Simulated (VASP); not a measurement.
# BN (P6_3/mmc) in VASP: single point with r2SCAN

Aim: the single point of BN with r2SCAN.

Everything below comes from runs of VASP 6.6.1. Logs are shortened: lines on timing, memory, paths and dates and some standing lists are left out, and cuts for length are marked.

### Step 1. The cell of the first run

Symmetry: P6_3/mmc, No. 194, hexagonal system. Conventional cell: a = 2.498 Å, b = 2.498 Å, c = 6.636 Å, α = 90.00°, β = 90.00°, γ = 120.00°. B (site symmetry -6m2) has 3 N at 1.44 Å within 1.9 Å. Within 1.9 Å of N (site symmetry -6m2) lie 3 B at 1.44 Å.

### Step 2. Single point, r2SCAN

File POSCAR:

```
BN
1.0
    2.4982400000      0.0000000000      0.0000000000
   -1.2491200000      2.1635400000      0.0000000000
    0.0000000000      0.0000000000      6.6357000000
B N
2 2
Direct
    0.3333333333      0.6666666667      0.2500000000
    0.6666666667      0.3333333333      0.7500000000
    0.3333333333      0.6666666667      0.7500000000
    0.6666666667      0.3333333333      0.2500000000
```

File INCAR.step1:

```
PREC = Accurate
ENCUT = 660
ISMEAR = 0
SIGMA = 0.01
LREAL = False
LASPH = True
NELM = 120
NBANDS = 16
GGA = PE
ALGO = Normal
EDIFF = 1E-5
LWAVE = True
LCHARG = False
GGA_COMPAT = False
```

File INCAR.step2:

```
PREC = Accurate
ENCUT = 660
EDIFF = 1E-6
ISMEAR = 0
SIGMA = 0.01
LREAL = False
LASPH = True
NELM = 120
ALGO = Normal
ISIF = 2
LWAVE = False
LCHARG = False
METAGGA = R2SCAN
LMIXTAU = True
NBANDS = 16
ISTART = 1
GGA_COMPAT = False
```

File KPOINTS:

```
Automatic mesh
0
Gamma
  12 12 4
```

Potentials or basis: VASP PAW PBE potentials, release 64 (B, N).

Launch:

```sh
$ cat potpaw_PBE.64/B/POTCAR potpaw_PBE.64/N/POTCAR > POTCAR
$ cp INCAR.step1 INCAR
$ mpirun -np 1 vasp_std > vasp.out
$ cp INCAR.step2 INCAR
$ mpirun -np 1 vasp_std > vasp.out
```

OUTCAR:

```text
PREC = Accurate
   ENCUT = 660
   EDIFF = 1E-6
   ISMEAR = 0
   LREAL = False
   LASPH = True
   NELM = 120
   ISIF = 2
   METAGGA = R2SCAN
   ISTART = 1

 ion  position               nearest neighbor table
   1  0.333  0.667  0.250-   4 1.44   4 1.44   4 1.44
   2  0.667  0.333  0.750-   3 1.44   3 1.44   3 1.44
   3  0.333  0.667  0.750-   2 1.44   2 1.44   2 1.44
   4  0.667  0.333  0.250-   1 1.44   1 1.44   1 1.44

  LATTYP: Found a hexagonal cell.
 ALAT       =     2.4982400000
 C/A-ratio  =     2.6561499296

  Lattice vectors:

 A1 = (   2.4982400000,   0.0000000000,   0.0000000000)
 A2 = (  -1.2491200000,   2.1635400000,   0.0000000000)
 A3 = (   0.0000000000,   0.0000000000,   6.6357000000)

Analysis of symmetry for initial positions (statically):
=====================================================================
 Subroutine PRICEL returns:
 Original cell was already a primitive cell.

 Routine SETGRP: Setting up the symmetry group for a
 hexagonal supercell.

 Subroutine GETGRP returns: Found 24 space group operations
 (whereof 12 operations were pure point group operations)
 out of a pool of 24 trial point group operations.

The static configuration has the point symmetry D_3d.
 The point group associated with its full space group is D_6h.

Analysis of symmetry for dynamics (positions and initial velocities):
=====================================================================
 Subroutine PRICEL returns:
 Original cell was already a primitive cell.

 Routine SETGRP: Setting up the symmetry group for a
 hexagonal supercell.

 Subroutine GETGRP returns: Found 24 space group operations
 (whereof 12 operations were pure point group operations)
 out of a pool of 24 trial point group operations.

The dynamic configuration has the point symmetry D_3d.
 The point group associated with its full space group is D_6h.

 Subroutine INISYM returns: Found 24 space group operations
 (whereof 12 operations are pure point group operations),
 and found     1 'primitive' translations

----------------------------------------------------------------------------------------

                                     Primitive cell

  volume of cell :      35.8662

  direct lattice vectors                    reciprocal lattice vectors
     2.498240000  0.000000000  0.000000000     0.400281798  0.231102730  0.000000000
    -1.249120000  2.163540000  0.000000000     0.000000000  0.462205460  0.000000000
     0.000000000  0.000000000  6.635700000     0.000000000  0.000000000  0.150700002

  length of vectors
     2.498240000  2.498240602  6.635700000     0.462205571  0.462205460  0.150700002

  position of ions in fractional coordinates (direct lattice)
     0.333333333  0.666666667  0.250000000
     0.666666667  0.333333333  0.750000000
     0.333333333  0.666666667  0.750000000
     0.666666667  0.333333333  0.250000000

  ion indices of the primitive-cell ions
   primitive index   ion index
                 1           1
                 2           2
                 3           3
                 4           4

----------------------------------------------------------------------------------------

 KPOINTS: Automatic mesh

Automatic generation of k-mesh.
 Grid dimensions read from file:
 generate k-points for:   12   12    4

 Generating k-lattice:

  Cartesian coordinates                     Fractional coordinates (reciprocal lattice)
     0.033356817  0.019258561  0.000000000     0.083333333  0.000000000  0.000000000
     0.000000000  0.038517122  0.000000000     0.000000000  0.083333333  0.000000000
     0.000000000  0.000000000  0.037675000     0.000000000  0.000000000  0.250000000

  Length of vectors
     0.038517131  0.038517122  0.037675000

  Shift w.r.t. Gamma in fractional coordinates (k-lattice)
     0.000000000  0.000000000  0.000000000

 Subroutine IBZKPT returns following result:
 ===========================================

 Found     57 irreducible k-points:

 Following reciprocal coordinates:
            Coordinates               Weight
  0.000000  0.000000  0.000000      1.000000
  0.083333  0.000000  0.000000      6.000000
  0.166667 -0.000000  0.000000      6.000000
  0.250000  0.000000  0.000000      6.000000
  0.333333 -0.000000  0.000000      6.000000
  0.416667  0.000000  0.000000      6.000000
[... 16 lines left out ...]
  0.250000  0.000000  0.250000     12.000000
  0.333333 -0.000000  0.250000     12.000000
 [... further k-points ...]
   k-points           NKPTS =     57   k-points in BZ     NKDIM =     57   number of bands    NBANDS=     16
   number of dos      NEDOS =    301   number of ions     NIONS =      4
   total plane-waves  NPLWV =  32256
   dimension x,y,z NGX =    24 NGY =   24 NGZ =   56
   dimension x,y,z NGXF=    48 NGYF=   48 NGZF=  112
   ions per type =               2   2
   NGX,Y,Z   is equivalent  to a cutoff of  15.97, 15.97, 14.03 a.u.
   NGXF,Y,Z  is equivalent  to a cutoff of  31.94, 31.94, 28.06 a.u.
 SYSTEM =  unknown system
   PREC   = accura    normal or accurate (medium, high low for compatibility)
   ISTART =      1    job   : 0-new  1-cont  2-samecut
   ICHARG =      0    charge: 1-file 2-atom 10-const
   ISPIN  =      1    spin polarized calculation?
   LNONCOLLINEAR =      F non collinear calculations
   LSORBIT =      F    spin-orbit coupling
   LASPH  =      T    aspherical Exc in radial PAW
   ENCUT  =  660.0 eV  48.51 Ry    6.96 a.u.   5.23  5.23 13.90*2*pi/ulx,y,z
   NELM   =    120;   NELMIN=  2; NELMDL=  0     # of ELM steps
   EDIFF  = 0.1E-05   stopping-criterion for ELM
   LREAL  =      F    real-space projection
   EDIFFG = 0.1E-04   stopping-criterion for IOM
   NSW    =      0    number of steps for IOM
   IBRION =     -1    ionic relax: 0-MD 1-quasi-New 2-CG
   NFREE  =      0    steps in history (QN), initial steepest desc. (CG)
   ISIF   =      2    stress and relaxation
   ISYM   =      2    0-nonsym 1-usesym 2-fastsym
   POTIM  = 0.5000    time-step for ionic-motion
   TEBEG  =    0.0;   TEEND  =   0.0 temperature during run
   PSTRESS=    0.0 pullay stress
   NELECT =      16.0000    total number of electrons
   NUPDOWN=      -1.0000    fix difference up-down
   EMIN   =  10.00;   EMAX   =-10.00  energy-range for DOS
   EFERMI =   0.00;   METHOD = LEGACY
   ISMEAR =     0;   SIGMA  =   0.01  broadening in eV -4-tet -1-fermi 0-gaus
   EFERMI_NEDOS =   21; number of points for ismear=-14 and -15
   IALGO  =     38    algorithm
   IMIX   =      4    mixing-type and parameters
     AMIX     =   0.40;   BMIX     =  1.00
     AMIX_MAG =   1.60;   BMIX_MAG =  1.00
  volume/ion in A,a.u.               =       8.97        60.51
  Fermi-wavevector in a.u.,A,eV,Ry     =   1.250891  2.363842 21.289429  1.564729
  Thomas-Fermi vector in A             =   2.384864
   LORBIT       =      0    0 simple, 1 ext, 2 COOP (PROOUT), +10 PAW based schemes
   METAGGA = R2SCAN    functional components
   LHFCALC =     F    Hartree Fock is set to
   AEXX    =    0.0000 exact exchange contribution
   IVDW    =     0    specifies the selected vdW correction
   LEPSILON=     F    determine dielectric tensor
   LRPA    =     F    only Hartree local field effects (RPA)
 non-spin polarized calculation
 Gauss-broadening in eV      SIGMA  =   0.01
  energy-cutoff  :      660.00
  volume of cell :       35.87
 maximum number of plane-waves:      1404
 NGX is ok and might be reduce to    24

 number of electron      15.9999997 magnetization

 Free energy of the ion-electron system (eV)
  ---------------------------------------------------
  ext. energy  EPLUGINS =         0.00000000
  ---------------------------------------------------
  free energy    TOTEN  =       -38.59647231 eV

  energy without entropy =      -38.59647231  energy(sigma->0) =      -38.59647231

 E-fermi :   2.1377     XC(G=0): -10.7589

 val. band max:        2.0464252888   @ k =   0.3333   0.3333   0.5000
 cond. band min:       6.9316800096   @ k =   0.5000   0.0000   0.0000
 fundamental gap:      4.8852547208
 Fermi energy:         2.1376640682

 k-point     1 :       0.0000    0.0000    0.0000
  band No.  band energies     occupation
      1     -16.7880      2.00000
      2     -16.4964      2.00000
      3      -4.3638      2.00000
      4      -2.1725      2.00000
      5       0.7019      2.00000
      6       0.7019      2.00000
[... 8 lines left out ...]
     15      15.2384      0.00000
     16      16.4452      0.00000

 k-point     2 :       0.0833    0.0000    0.0000
  band No.  band energies     occupation
      1     -16.6458      2.00000
      2     -16.3586      2.00000
      3      -4.1687      2.00000
      4      -1.9966      2.00000
      5       0.1125      2.00000
      6       0.1474      2.00000
[... 8 lines left out ...]
     15      15.7368      0.00000
     16      15.8776      0.00000

 k-point     3 :       0.1667   -0.0000    0.0000
  band No.  band energies     occupation
      1     -16.2270      2.00000
      2     -15.9534      2.00000
      3      -3.5907      2.00000
      4      -1.4802      2.00000
      5      -1.3811      2.00000
      6      -1.3387      2.00000
[... 8 lines left out ...]
     15      16.8669      0.00000
     16      16.9295      0.00000

 k-point     4 :       0.2500    0.0000    0.0000
  band No.  band energies     occupation
      1     -15.5607      2.00000
      2     -15.3116      2.00000
      3      -3.2747      2.00000
      4      -3.2111      2.00000
      5      -2.6567      2.00000
      6      -1.0075      2.00000
[... 8 lines left out ...]
     15      18.4887      0.00000
     16      19.1664      0.00000

 k-point     5 :       0.3333   -0.0000    0.0000
  band No.  band energies     occupation
      1     -14.7196      2.00000
      2     -14.5101      2.00000
      3      -5.1534      2.00000
      4      -5.0698      2.00000
      5      -1.6689      2.00000
      6      -1.6046      2.00000
[... 8 lines left out ...]
     15      18.8330      0.00000
     16      21.8791      0.00000

 k-point     6 :       0.4167    0.0000    0.0000
  band No.  band energies     occupation
      1     -13.8864      2.00000
      2     -13.7434      2.00000
      3      -6.6390      2.00000
      4      -6.5546      2.00000
      5      -2.1027      2.00000
      6      -2.0355      2.00000
[... 8 lines left out ...]
     15      18.2342      0.00000
     16      22.1337      0.00000
[... 267 lines left out ...]
 k-point    21 :       0.0833    0.0000    0.2500
  band No.  band energies     occupation
      1     -16.6058      2.00000
      2     -16.4028      2.00000
      3      -3.9044      2.00000
      4      -2.3903      2.00000
      5       0.1192      2.00000
      6       0.1454      2.00000
[... 8 lines left out ...]
     15      15.8142      0.00000
     16      15.8863      0.00000

 k-point    22 :       0.1667   -0.0000    0.2500
  band No.  band energies     occupation
      1     -16.1888      2.00000
      2     -15.9954      2.00000
      3      -3.3357      2.00000
      4      -1.8814      2.00000
      5      -1.3682      2.00000
      6      -1.3194      2.00000
[... 8 lines left out ...]
     15      16.7600      0.00000
     16      16.8478      0.00000

 k-point    23 :       0.2500    0.0000    0.2500
  band No.  band energies     occupation
      1     -15.5257      2.00000
      2     -15.3496      2.00000
      3      -3.2792      2.00000
      4      -3.2273      2.00000
      5      -2.3931      2.00000
      6      -1.0064      2.00000
[... 8 lines left out ...]
     15      19.1830      0.00000
     16      19.2710      0.00000

 k-point    24 :       0.3333   -0.0000    0.2500
  band No.  band energies     occupation
      1     -14.6899      2.00000
      2     -14.5419      2.00000
      3      -5.1447      2.00000
      4      -5.0852      2.00000
      5      -1.6595      2.00000
      6      -1.6141      2.00000
[... 8 lines left out ...]
     15      19.9517      0.00000
     16      21.9017      0.00000

 [... further k-points ...]

------------------------ aborting loop because EDIFF is reached ----------------------------------------

  FORCE on cell =-STRESS in cart. coord.  units (eV):
  Direction    XX          YY          ZZ          XY          YZ          ZX
  --------------------------------------------------------------------------------------
  -------------------------------------------------------------------------------------
  Total        0.4358067      0.4358069      0.1792008      0.0000000     -0.0000000      0.0000000
  in kB       19.4678783     19.4678908      8.0050627      0.0000000     -0.0000000      0.0000000
  external PRESSURE =      15.6469439 kB  Pullay stress =       0.0000000 kB

 VOLUME and BASIS-vectors are now :
 -----------------------------------------------------------------------------
  energy-cutoff  :      660.00
  volume of cell :       35.87
      direct lattice vectors                 reciprocal lattice vectors
     2.498240000  0.000000000  0.000000000     0.400281798  0.231102730  0.000000000
    -1.249120000  2.163540000  0.000000000     0.000000000  0.462205460  0.000000000
     0.000000000  0.000000000  6.635700000     0.000000000  0.000000000  0.150700002

 POSITION                                       TOTAL-FORCE (eV/Angst)
 -----------------------------------------------------------------------------------
     -0.00000      1.44236      1.65892         0.000000     -0.000000     -0.000000
      1.24912      0.72118      4.97677        -0.000000      0.000000     -0.000000
     -0.00000      1.44236      4.97677         0.000000      0.000000      0.000000
      1.24912      0.72118      1.65892        -0.000000     -0.000000      0.000000
 -----------------------------------------------------------------------------------
    total drift:                               -0.000000      0.000000      0.000000

  FREE ENERGIE OF THE ION-ELECTRON SYSTEM (eV)
  ---------------------------------------------------
  free  energy   TOTEN  =       -38.5964723142 eV

  energy  without entropy=      -38.5964723142  energy(sigma->0) =      -38.59647231
```

Run time: 2.6 min. Hardware: 1 thread of Intel Xeon 8481C, shared host; peak memory 0.19 GiB.

Results:

```yaml
Free_energy: -38.5965 eV
Pressure: 1.6 GPa
Band_gap_on_the_k_mesh: 4.89 eV (least direct gap 5.32 eV)
```

Caveat: the PAW data sets were made with another functional, which shifts forces and pressure a little. A k mesh can miss the band edges.
